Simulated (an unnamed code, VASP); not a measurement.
**One calculation of SiC, two programs**

```xyz
4
Lattice="3.0919 0.0000 0.0000 0.0000 5.0743 0.0000 0.0000 0.0000 16.8926" Properties=species:S:1:pos:R:3 pbc="T T T"
Si    2.3189    2.8522    8.0000
Si    0.7730    0.3150    8.8926
C     2.3189    4.7593    8.0000
C     0.7730    2.2221    8.8926
```

Alike in both runs: task single point; functional PBE; k mesh 8 × 5 × 1; occupations fermi-dirac, width 0.02 eV; no spin polarisation.

```csv
,VASP,unnamed code
version,VASP 6.6.1,unnamed code
potentials or method,"VASP PAW PBE potentials, release 64 (Si, C)","PAW with the unnamed code's default frozen-core files, scalar-relativistic"
plane-wave cutoff (eV),520,420
valence electrons in the cell,16,16
```

VASP gave:

* gap on the k mesh at the Fermi level (eV): 0.90
* rms of the force components (eV/Å): 1.767

Task: Estimate the unnamed code's values.

Result: gap on the k mesh at the Fermi level (eV): 0.91; rms of the force components (eV/Å): 1.769.

The functional is the same, so the differences come from potentials, cutoffs and numerics.

Cost of the runs:

|  | VASP | unnamed code |
| --- | --- | --- |
| wall time | not given | 5 s |
| run on | 1 core | 1 thread |
| processor | Intel Xeon 6975P-C (Granite Rapids) | Intel Xeon 6975P-C (Granite Rapids) |
| launch command | `mpirun -np 1 vasp_std > vasp.out` | `dft run input.yaml --threads 1 --pin off --max-ram 3584MiB --backend cpu --events-out ev --progress --plain --runs-dir out` |

Each run was timed once on a host shared with other jobs, which can slow it. A time includes anything else that the run computed. The unnamed code was a development build. These times show the scale of the cost.
